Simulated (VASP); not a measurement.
Runs of VASP 6.6.1 on SrCl2. Symmetry: Fm-3m, No. 225, cubic system. Conventional cell: a = 6.995 Å, b = 6.995 Å, c = 6.995 Å, α = 90.00°, β = 90.00°, γ = 90.00°. Within 4.0 Å of Sr (site symmetry m-3m) lie 8 Cl at 3.03 Å. Cl (site symmetry -43m) has 4 Sr at 3.03 Å and 6 Cl at 3.50 Å within 4.0 Å. 

```tsv
level	potentials or basis	k mesh	grid for exact exchange (PRECFOCK)	share of exact exchange	screening parameter	gap on the mesh (eV)	pressure (GPa)
PBE	VASP PAW PBE potentials, release 64 (Sr_sv, Cl)	6 × 6 × 6	-	-	-	5.31	0.8
HSE06	VASP PAW PBE potentials, release 64 (Sr_sv, Cl)	4 × 4 × 4	Normal	0.25	0.2079 1/Å	6.58	(a)
PBE	VASP PAW PBE potentials, release 64 (Sr_sv, Cl)	4 × 4 × 4	-	-	-	5.31	0.8
r2SCAN	VASP PAW PBE potentials, release 64 (Sr_sv, Cl)	4 × 4 × 4	-	-	-	5.94	0.0
LDA	VASP PAW LDA potentials, release 64 (Sr_sv, Cl)	4 × 4 × 4	-	-	-	(b)	-3.0
```

Alike in all rows: no spin polarisation; cell as given; smearing gaussian 0.01 eV.

Question: Estimate the missing entries.

Answer: (a) 0.3; (b) 4.86.

Caveats: the PAW data sets were made with another functional, which shifts forces and pressure a little (at least some runs).

A k mesh can miss the band edges, and the runs leave out spin-orbit coupling on Sr.

Wall times with 3 atoms in the input: LDA single point, 19 s; PBE single point (2 runs), 25 to 42 s each; r2SCAN single point, 1.8 min; HSE06 single point, 25 min. They ran on one MPI rank of Intel Xeon Platinum 8375C (Ice Lake). Launch command: `mpirun -np 1 vasp_std > vasp.out`. This isn't a like-for-like benchmark. The hosts were shared, so the times are rough.
